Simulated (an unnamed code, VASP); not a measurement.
# TaC: VASP beside the unnamed code

File INCAR:

```
SYSTEM = TaC
  PREC = Accurate
  ENCUT = 600
  EDIFF = 1E-6
  ISMEAR = -1
  SIGMA = 0.05
  LREAL = .False.
  LASPH = .True.
  NELM = 120
  ALGO = Normal
  ISIF = 2
  LWAVE = .False.
  LCHARG = .False.
  NBANDS = 14
  GGA_COMPAT = .False.
```

The input KPOINTS:

```
regular mesh
0
Gamma
  10 10 10
  0 0 0
```

File POSCAR:

```
TaC
1.0
    0.0000000000      2.2665993042      2.2665993042
    2.2665993042      0.0000000000      2.2665993042
    2.2665993042      2.2665993042      0.0000000000
Ta C
1 1
Direct
    0.0000000000      0.0000000000      0.0000000000
    0.5000000000      0.5000000000      0.5000000000
```

input.yaml

```yaml
crystal:
  lattice:
    - [0.0, 2.2665993042, 2.2665993042]
    - [2.2665993042, 0.0, 2.2665993042]
    - [2.2665993042, 2.2665993042, 0.0]
  atoms:
    - { symbol: Ta, position: [0.0, 0.0, 0.0] }
    - { symbol: C, position: [0.5, 0.5, 0.5] }
hamiltonian:
  xc: lda
  pseudopotentials: { kind: paw }
kpoints:
  mp_grid: { grid: [10, 10, 10] }
scf:
  occupations: { method: fermi_dirac, width: 0.05 }
output:
  forces: true
  stress: true
  eigenvalues: true
```

Alike in both runs: task single point; functional LDA; k mesh 10 × 10 × 10; occupations fermi-dirac, width 0.05 eV; no spin polarisation.

```csv
,VASP,unnamed code
version,VASP 6.6.1,unnamed code
potentials or method,"VASP PAW LDA potentials, release 64 (Ta_pv, C)",unnamed-code PAW
plane-wave cutoff (eV),600,420
valence electrons in the cell,15,17
```

The unnamed code gave:

```
gap on the k mesh at the Fermi level (eV) : none
pressure (GPa)                            : -24.4
```

Problem. Estimate VASP's values.

Solution. gap on the k mesh at the Fermi level (eV): none; pressure (GPa): -23.1.

LDA's correlation is that of Perdew and Zunger in VASP and of Perdew and Wang (1992) in the unnamed code. A gap of «none» marks a metal or a gap that the smearing closes. VASP's potentials hold 15 valence electrons a cell and the unnamed code's 17, so a difference there can come from the potentials and not from the codes.

Spin-orbit coupling is off throughout.

How long it took:

- unnamed code: 1.1 s of wall time on 1 thread of an Intel Xeon at 2.3 GHz, started by `dft run input.yaml --threads 1 --pin off --max-ram 3584MiB --backend cpu --events-out ev --progress --plain --runs-dir out`.

Each time is that of a single run on a host shared with other jobs, which can slow it. A run may also have computed things that aren't shown. The unnamed code was a development build.
